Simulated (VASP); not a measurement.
Here is a VASP 6.6.1 calculation.

The input INCAR:

```
PREC = Accurate
ENCUT = 520
EDIFF = 1E-6
ISMEAR = 0
SIGMA = 0.05
LREAL = F
LASPH = T
NELM = 100
ALGO = Normal
ISIF = 2
LWAVE = F
LCHARG = T
GGA = PE
LELF = T
LVHAR = T
NBANDS = 24
```

Contents of KPOINTS:

```
Automatic mesh
0
Gamma
  8 8 4
```

The input POSCAR:

```
AcSb
1.0
    4.7358255784      0.0000000000      0.0000000000
   -2.3679127892      4.1013452588      0.0000000000
    0.0000000000      0.0000000000      8.3151037432
Ac Sb
2 2
Direct
    0.0000000000      0.0000000000      0.0000000000
    0.0000000000      0.0000000000      0.5000000000
    0.3333333333      0.6666666667      0.2500000000
    0.6666666667      0.3333333333      0.7500000000
```

Potentials or basis: VASP PAW PBE potentials, release 64 (Ac, Sb).

Run with:

```bash
$ cat potpaw_PBE.64/Ac/POTCAR potpaw_PBE.64/Sb/POTCAR > POTCAR
$ mpirun -np 1 vasp_std > vasp.out
```

Q: Predict the pressure.

A: -0.1 GPa.

Q: Predict the band gap on the k mesh.

A: Zero (bands 16 and 17 overlap by 0.19 eV).

Caveat: spin-orbit coupling is left out, which moves the levels of the heavy elements.

The PBE single point behind this (4 atoms in its input) took 2 min of wall time on one MPI rank of Intel Xeon Platinum 8259CL (Skylake/Cascade Lake). The host was shared with other jobs.
